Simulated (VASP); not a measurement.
# Pb (P4/nmm) in VASP: single point with PBEsol

Aim: the single point of Pb with PBEsol.

All numbers are computed with VASP 6.6.1; they aren't measurements. Logs are shortened: lines on timing, memory, paths and dates and some standing lists are left out, and cuts for length are marked.

### Step 1. The cell of the first run

The structure is tetragonal, space group P4/nmm (No. 129). The conventional cell has a = 4.180 Å, b = 4.180 Å, c = 7.590 Å, α = 90.00°, β = 90.00°, γ = 90.00°. Within 5.5 Å of Pb (site symmetry 4mm) lie 12 Pb at 4.18 to 5.49 Å.

### Step 2. Single point, PBEsol

INCAR reads:

```
SYSTEM = Pb
PREC = Accurate
ENCUT = 500
EDIFF = 1E-6
ISMEAR = 1
SIGMA = 0.1
LREAL = .FALSE.
LASPH = .TRUE.
NELM = 120
ALGO = Normal
ISIF = 2
LWAVE = .FALSE.
LCHARG = .FALSE.
GGA = PS
NBANDS = 21
GGA_COMPAT = .FALSE.
```

KPOINTS reads:

```
regular mesh
0
G
  6 6 4
  0 0 0
```

POSCAR reads:

```
Pb
1.0
    4.1800000000      0.0000000000      0.0000000000
    0.0000000000      4.1800000000      0.0000000000
    0.0000000000      0.0000000000      7.5900000000
Pb
2
Direct
    0.0000000000      0.5000000000      0.1950000000
    0.5000000000      0.0000000000      0.8050000000
```

Potentials or basis: VASP PAW PBE potentials, release 64 (Pb_d).

Command:

```sh
$ cat potpaw_PBE.64/Pb_d/POTCAR > POTCAR
$ mpirun -np 1 vasp_std > vasp.out
```

OUTCAR:

```text
SYSTEM = Pb
   PREC = Accurate
   ENCUT = 500
   EDIFF = 1E-6
   ISMEAR = 1
   LREAL = .FALSE.
   LASPH = .TRUE.
   NELM = 120
   ISIF = 2
   GGA = PS

 ion  position               nearest neighbor table
   1  0.000  0.500  0.195-
   2  0.500  0.000  0.805-

  LATTYP: Found a simple tetragonal cell.
 ALAT       =     4.1800000000
 C/A-ratio  =     1.8157894737

  Lattice vectors:

 A1 = (   4.1800000000,   0.0000000000,   0.0000000000)
 A2 = (   0.0000000000,   4.1800000000,   0.0000000000)
 A3 = (   0.0000000000,   0.0000000000,   7.5900000000)

Analysis of symmetry for initial positions (statically):
=====================================================================
 Subroutine PRICEL returns:
 Original cell was already a primitive cell.

 Routine SETGRP: Setting up the symmetry group for a
 simple tetragonal supercell.

 Subroutine GETGRP returns: Found 16 space group operations
 (whereof  8 operations were pure point group operations)
 out of a pool of 16 trial point group operations.

The static configuration has the point symmetry D_2d.
 The point group associated with its full space group is D_4h.

Analysis of symmetry for dynamics (positions and initial velocities):
=====================================================================
 Subroutine PRICEL returns:
 Original cell was already a primitive cell.

 Routine SETGRP: Setting up the symmetry group for a
 simple tetragonal supercell.

 Subroutine GETGRP returns: Found 16 space group operations
 (whereof  8 operations were pure point group operations)
 out of a pool of 16 trial point group operations.

The dynamic configuration has the point symmetry D_2d.
 The point group associated with its full space group is D_4h.

 Subroutine INISYM returns: Found 16 space group operations
 (whereof  8 operations are pure point group operations),
 and found     1 'primitive' translations

----------------------------------------------------------------------------------------

                                     Primitive cell

  volume of cell :     132.6155

  direct lattice vectors                    reciprocal lattice vectors
     4.180000000  0.000000000  0.000000000     0.239234450  0.000000000  0.000000000
     0.000000000  4.180000000  0.000000000     0.000000000  0.239234450  0.000000000
     0.000000000  0.000000000  7.590000000     0.000000000  0.000000000  0.131752306

  length of vectors
     4.180000000  4.180000000  7.590000000     0.239234450  0.239234450  0.131752306

  position of ions in fractional coordinates (direct lattice)
     0.000000000  0.500000000  0.195000000
     0.500000000  0.000000000  0.805000000

  ion indices of the primitive-cell ions
   primitive index   ion index
                 1           1
                 2           2

----------------------------------------------------------------------------------------

 KPOINTS: regular mesh

Automatic generation of k-mesh.
 Grid dimensions read from file:
 generate k-points for:    6    6    4

 Generating k-lattice:

  Cartesian coordinates                     Fractional coordinates (reciprocal lattice)
     0.039872408  0.000000000  0.000000000     0.166666667  0.000000000  0.000000000
     0.000000000  0.039872408  0.000000000     0.000000000  0.166666667  0.000000000
     0.000000000  0.000000000  0.032938076     0.000000000  0.000000000  0.250000000

  Length of vectors
     0.039872408  0.039872408  0.032938076

  Shift w.r.t. Gamma in fractional coordinates (k-lattice)
     0.000000000  0.000000000  0.000000000

 Subroutine IBZKPT returns following result:
 ===========================================

 Found     30 irreducible k-points:

 Following reciprocal coordinates:
            Coordinates               Weight
  0.000000  0.000000  0.000000      1.000000
  0.166667  0.000000  0.000000      4.000000
  0.333333  0.000000  0.000000      4.000000
  0.500000  0.000000  0.000000      2.000000
  0.166667  0.166667  0.000000      4.000000
  0.333333  0.166667  0.000000      8.000000
[... 16 lines left out ...]
  0.333333  0.000000  0.500000      4.000000
  0.500000  0.000000  0.500000      2.000000
 [... further k-points ...]
   k-points           NKPTS =     30   k-points in BZ     NKDIM =     30   number of bands    NBANDS=     21
   number of dos      NEDOS =    301   number of ions     NIONS =      2
   total plane-waves  NPLWV =  50400
   dimension x,y,z NGX =    30 NGY =   30 NGZ =   56
   dimension x,y,z NGXF=    60 NGYF=   60 NGZF=  112
   ions per type =               2
   NGX,Y,Z   is equivalent  to a cutoff of  11.93, 11.93, 12.27 a.u.
   NGXF,Y,Z  is equivalent  to a cutoff of  23.86, 23.86, 24.53 a.u.
 SYSTEM =  Pb
   PREC   = accura    normal or accurate (medium, high low for compatibility)
   ISTART =      0    job   : 0-new  1-cont  2-samecut
   ICHARG =      2    charge: 1-file 2-atom 10-const
   ISPIN  =      1    spin polarized calculation?
   LNONCOLLINEAR =      F non collinear calculations
   LSORBIT =      F    spin-orbit coupling
   LASPH  =      T    aspherical Exc in radial PAW
   ENCUT  =  500.0 eV  36.75 Ry    6.06 a.u.   7.62  7.62 13.84*2*pi/ulx,y,z
   NELM   =    120;   NELMIN=  2; NELMDL= -5     # of ELM steps
   EDIFF  = 0.1E-05   stopping-criterion for ELM
   LREAL  =      F    real-space projection
   EDIFFG = 0.1E-04   stopping-criterion for IOM
   NSW    =      0    number of steps for IOM
   IBRION =     -1    ionic relax: 0-MD 1-quasi-New 2-CG
   NFREE  =      0    steps in history (QN), initial steepest desc. (CG)
   ISIF   =      2    stress and relaxation
   ISYM   =      2    0-nonsym 1-usesym 2-fastsym
   POTIM  = 0.5000    time-step for ionic-motion
   TEBEG  =    0.0;   TEEND  =   0.0 temperature during run
   PSTRESS=    0.0 pullay stress
   NELECT =      28.0000    total number of electrons
   NUPDOWN=      -1.0000    fix difference up-down
   EMIN   =  10.00;   EMAX   =-10.00  energy-range for DOS
   EFERMI =   0.00;   METHOD = LEGACY
   ISMEAR =     1;   SIGMA  =   0.10  broadening in eV -4-tet -1-fermi 0-gaus
   EFERMI_NEDOS =   21; number of points for ismear=-14 and -15
   IALGO  =     38    algorithm
   IMIX   =      4    mixing-type and parameters
     AMIX     =   0.40;   BMIX     =  1.00
     AMIX_MAG =   1.60;   BMIX_MAG =  1.00
  volume/ion in A,a.u.               =      66.31       447.47
  Fermi-wavevector in a.u.,A,eV,Ry     =   0.974831  1.842164 12.929559  0.950296
  Thomas-Fermi vector in A             =   2.105322
   LORBIT       =      0    0 simple, 1 ext, 2 COOP (PROOUT), +10 PAW based schemes
   GGA     = PS    functional components
   LHFCALC =     F    Hartree Fock is set to
   AEXX    =    0.0000 exact exchange contribution
   IVDW    =     0    specifies the selected vdW correction
   LEPSILON=     F    determine dielectric tensor
   LRPA    =     F    only Hartree local field effects (RPA)
 non-spin polarized calculation
 Methfessel and Paxton  Order N= 1 SIGMA  =   0.10
  energy-cutoff  :      500.00
  volume of cell :      132.62
 maximum number of plane-waves:      3386
   NGX = 15   NGY = 15   NGZ = 27

 number of electron      27.9999994 magnetization

 Free energy of the ion-electron system (eV)
  ---------------------------------------------------
  ext. energy  EPLUGINS =         0.00000000
  ---------------------------------------------------
  free energy    TOTEN  =        -5.63520953 eV

  energy without entropy =       -5.63428718  energy(sigma->0) =       -5.63490208

 E-fermi :   1.3617     XC(G=0):  -6.9796

 val. band max:        1.3571545353   @ k =   0.3333   0.1667   0.0000
 cond. band min:       1.4113722545   @ k =   0.1667   0.1667   0.2500
 fundamental gap:      0.0542177192
 Fermi energy:         1.3616959796

 k-point     1 :       0.0000    0.0000    0.0000
  band No.  band energies     occupation
      1     -16.0075      2.00000
      2     -16.0050      2.00000
      3     -15.9956      2.00000
      4     -15.9922      2.00000
      5     -15.9894      2.00000
      6     -15.9894      2.00000
[... 13 lines left out ...]
     20       6.2792      0.00000
     21       7.0094      0.00000

 k-point     2 :       0.1667    0.0000    0.0000
  band No.  band energies     occupation
      1     -16.0046      2.00000
      2     -15.9972      2.00000
      3     -15.9938      2.00000
      4     -15.9886      2.00000
      5     -15.9881      2.00000
      6     -15.9851      2.00000
[... 13 lines left out ...]
     20       6.5466      0.00000
     21       8.2580      0.00000

 k-point     3 :       0.3333    0.0000    0.0000
  band No.  band energies     occupation
      1     -16.0019      2.00000
      2     -15.9955      2.00000
      3     -15.9937      2.00000
      4     -15.9854      2.00000
      5     -15.9809      2.00000
      6     -15.9765      2.00000
[... 13 lines left out ...]
     20       7.1097      0.00000
     21       8.0829      0.00000

 k-point     4 :       0.5000    0.0000    0.0000
  band No.  band energies     occupation
      1     -15.9986      2.00000
      2     -15.9986      2.00000
      3     -15.9898      2.00000
      4     -15.9898      2.00000
      5     -15.9821      2.00000
      6     -15.9821      2.00000
[... 13 lines left out ...]
     20       7.6032      0.00000
     21       8.1337      0.00000

 k-point     5 :       0.1667    0.1667    0.0000
  band No.  band energies     occupation
      1     -15.9987      2.00000
      2     -15.9955      2.00000
      3     -15.9886      2.00000
      4     -15.9880      2.00000
      5     -15.9843      2.00000
      6     -15.9811      2.00000
[... 13 lines left out ...]
     20       7.7571      0.00000
     21       7.9898      0.00000
[... 382 lines left out ...]
     20       6.6280      0.00000
     21       7.2143      0.00000

 k-point    22 :       0.1667    0.0000    0.5000
  band No.  band energies     occupation
      1     -16.0049      2.00000
      2     -15.9974      2.00000
      3     -15.9936      2.00000
      4     -15.9877      2.00000
      5     -15.9876      2.00000
      6     -15.9853      2.00000
[... 13 lines left out ...]
     20       7.3089      0.00000
     21       7.4276      0.00000

 k-point    23 :       0.3333    0.0000    0.5000
  band No.  band energies     occupation
      1     -16.0024      2.00000
      2     -15.9955      2.00000
      3     -15.9935      2.00000
      4     -15.9853      2.00000
      5     -15.9815      2.00000
      6     -15.9770      2.00000
[... 13 lines left out ...]
     20       6.8911      0.00000
     21       7.5240      0.00000

 k-point    24 :       0.5000    0.0000    0.5000
  band No.  band energies     occupation
      1     -15.9991      2.00000
      2     -15.9991      2.00000
      3     -15.9897      2.00000
      4     -15.9897      2.00000
      5     -15.9824      2.00000
      6     -15.9824      2.00000
[... 13 lines left out ...]
     20       5.7620      0.00000
     21       8.5128      0.00000

 [... further k-points ...]

------------------------ aborting loop because EDIFF is reached ----------------------------------------

  FORCE on cell =-STRESS in cart. coord.  units (eV):
  Direction    XX          YY          ZZ          XY          YZ          ZX
  --------------------------------------------------------------------------------------
  -------------------------------------------------------------------------------------
  Total       -4.9540270     -4.9540270     -4.0568140      0.0000000      0.0000000      0.0000000
  in kB      -59.8514414    -59.8514414    -49.0118773      0.0000000      0.0000000      0.0000000
  external PRESSURE =     -56.2382533 kB  Pullay stress =       0.0000000 kB

 VOLUME and BASIS-vectors are now :
 -----------------------------------------------------------------------------
  energy-cutoff  :      500.00
  volume of cell :      132.62
      direct lattice vectors                 reciprocal lattice vectors
     4.180000000  0.000000000  0.000000000     0.239234450  0.000000000  0.000000000
     0.000000000  4.180000000  0.000000000     0.000000000  0.239234450  0.000000000
     0.000000000  0.000000000  7.590000000     0.000000000  0.000000000  0.131752306

 POSITION                                       TOTAL-FORCE (eV/Angst)
 -----------------------------------------------------------------------------------
      0.00000      2.09000      1.48005         0.000000      0.000000     -0.880991
      2.09000      0.00000      6.10995         0.000000      0.000000      0.880991
 -----------------------------------------------------------------------------------
    total drift:                                0.000000      0.000000     -0.000000

  FREE ENERGIE OF THE ION-ELECTRON SYSTEM (eV)
  ---------------------------------------------------
  free  energy   TOTEN  =        -5.6352095271 eV

  energy  without entropy=       -5.6342871776  energy(sigma->0) =       -5.63490208
```

Wall time 46 s (1 thread of Intel Xeon 8481C, shared host); peak memory 0.23 GiB.

What came out:

```yaml
Free_energy: -5.6352 eV
Pressure: -5.6 GPa
Largest_force: 0.881 eV/Å
Band_gap_on_the_k_mesh: zero (bands 14 and 15 overlap by 2.31 eV)
```

Forces on the atoms (eV/Å):
```
Pb   0.000  0.000 -0.881
Pb   0.000  0.000  0.881
```

Stress tensor (GPa, compression positive):
```
-5.99  0.00  0.00
 0.00 -5.99  0.00
 0.00  0.00 -4.90
```

Caveat: the cell stands under tension; the PAW data sets were made with another functional, which shifts forces and pressure a little; spin-orbit coupling is left out, which moves the levels of the heavy elements.

The gap in the log of VASP goes by the Fermi energy; the results here count the filled bands.